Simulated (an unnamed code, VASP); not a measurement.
# Al12H: VASP beside the unnamed code

```xyz
13
Lattice="5.6315 0.0000 0.0000 -2.8157 4.8770 0.0000 0.0000 0.0000 21.5684" Properties=species:S:1:pos:R:3 pbc="T T T"
Al    1.4079    0.8128    4.0000
Al    0.0000    3.2513    4.0000
Al    4.2236    0.8128    4.0000
Al    2.8157    3.2513    4.0000
Al    0.0000    1.6257    6.2849
Al   -1.4079    4.0642    6.2849
Al    2.8157    1.6257    6.2849
Al    1.4079    4.0642    6.2849
Al    0.0000    0.0000    8.5684
Al   -1.4079    2.4385    8.5684
Al    2.8157    0.0000    8.5684
Al    1.4079    2.4385    8.5684
H     0.0000    1.6257   11.5684
```

Alike in both runs: task single point; functional PBE; dispersion D3(BJ); k mesh 6 × 6 × 1; occupations gaussian, width 0.1 eV; no spin polarisation.

|  | VASP | unnamed code |
| --- | --- | --- |
| version | VASP 6.6.1 | unnamed code |
| potentials or method | VASP PAW PBE potentials, release 64 (Al, H) | scalar-relativistic, plane waves, PAW |
| plane-wave cutoff (eV) | 520 | 420 |
| valence electrons in the cell | 37 | 37 |

|  | VASP | unnamed code | unnamed code less VASP |
| --- | --- | --- | --- |
| gap on the k mesh at the Fermi level (eV) | none | none | - |
| rms of the force components (eV/Å) | 0.190 | 0.190 | +0.0001 |

Atom by atom the forces differ by 0.000 eV/Å (rms over components). A gap of «none» marks a metal or a gap that the smearing closes.

Run times:

- unnamed code: 11 s of wall time on 1 thread of an Intel Xeon Platinum 8259CL (Skylake/Cascade Lake), started by `dft run input.yaml --threads 1 --pin off --max-ram 3072MiB --backend cpu --events-out ev --progress --plain --runs-dir out`.

Each time is that of a single run on a host shared with other jobs, which can slow it. A run may also have computed things that aren't shown. The unnamed code was a development build. These times show the scale of the cost.
